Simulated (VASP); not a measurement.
LaAu3, 4 atoms in the cell. The structure is tetragonal, space group I4mm (No. 107). The conventional cell has a = 5.023 Å, b = 5.023 Å, c = 7.104 Å, α = 90.00°, β = 90.00°, γ = 90.00°. Within 4.0 Å of La (site symmetry 4mm) lie 14 Au at 3.05 to 3.60 Å. Within 4.0 Å of Au (site symmetry 2mm) lie 4 La at 3.05 to 3.11 Å and 10 Au at 3.08 to 3.55 Å. Within 4.0 Å of Au (site symmetry 4mm) lie 8 Au at 3.08 Å and 6 La at 3.50 to 3.60 Å. 

```yaml
Program: VASP 6.6.1
Task: single point
Functional: LDA
Potentials_or_basis: VASP PAW LDA potentials, release 64 (La, Au)
Cutoff: 500 eV
k_mesh: 5 × 5 × 5
Occupations: fermi-dirac, width 0.1 eV
Spin: no spin polarisation
Dipole_correction: no
Further_INCAR_settings: ALGO = Normal; EDIFF = 1e-06; NBANDS = 30
```

Potentials or basis: VASP PAW LDA potentials, release 64 (La, Au).

Command:

```console
$ cat potpaw_LDA.64/La/POTCAR potpaw_LDA.64/Au/POTCAR > POTCAR
$ mpirun -np 1 vasp_std > vasp.out
```

Hardware: 1 thread of Intel Xeon 8481C (shared host).

How long does it take, and how much memory?

Run time: 67 s on 1 thread of Intel Xeon 8481C (shared host), peak memory 0.22 GiB. Counts: scf iterations 14, k points 18.
